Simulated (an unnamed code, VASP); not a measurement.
## Two plane-wave programs on GePt

```xyz
8
Lattice="5.8287 0.0000 0.0000 0.0000 3.7437 0.0000 0.0000 0.0000 6.1891" Properties=species:S:1:pos:R:3 pbc="T T T"
Ge    1.0883    0.9359    3.6359
Ge    1.8261    2.8078    0.5414
Ge    4.0026    0.9359    5.6477
Ge    4.7404    2.8078    2.5532
Pt    5.8177    0.9359    1.1944
Pt    2.9253    2.8078    4.2889
Pt    2.9034    0.9359    1.9002
Pt    0.0109    2.8078    4.9947
```

Alike in both runs: functional PBE; k mesh 6 × 10 × 6; occupations gaussian, width 0.1 eV; no spin polarisation.

The unnamed code relaxed the structure, and its values are those at the end. VASP's run is a single point on that final structure, the one shown.

|  | VASP | unnamed code |
| --- | --- | --- |
| version | VASP 6.6.1 | unnamed code |
| potentials or method | VASP PAW PBE potentials, release 64 (Ge_d, Pt) | scalar-relativistic, plane waves, PAW |
| plane-wave cutoff (eV) | 520 | 600 |
| valence electrons in the cell | 96 | 128 |

|  | VASP | unnamed code | unnamed code less VASP |
| --- | --- | --- | --- |
| gap on the k mesh at the Fermi level (eV) | none | none | - |
| pressure (GPa) | 0.0 | 0.0 | +0.01 |

A gap of «none» marks a metal or a gap that the smearing closes. With one functional, cell and mesh, what is left measures potentials, basis and numerics. VASP's potentials hold 96 valence electrons a cell and the unnamed code's 128, so a difference there can come from the potentials and not from the codes.

Spin-orbit coupling is off throughout.

Time and hardware:

- unnamed code: 23 s of wall time on 8 threads of an AMD EPYC 9R45 (Zen 5), started by `dft run input.yaml --threads 8 --pin off --max-ram 20480MiB --backend cpu --events-out ev --progress --plain --runs-dir out`.

Each run was timed once on a shared host, so it is rough. The unnamed code's time covers its whole relaxation, of 6 steps. The unnamed code was a development build. These times show the scale of the cost.
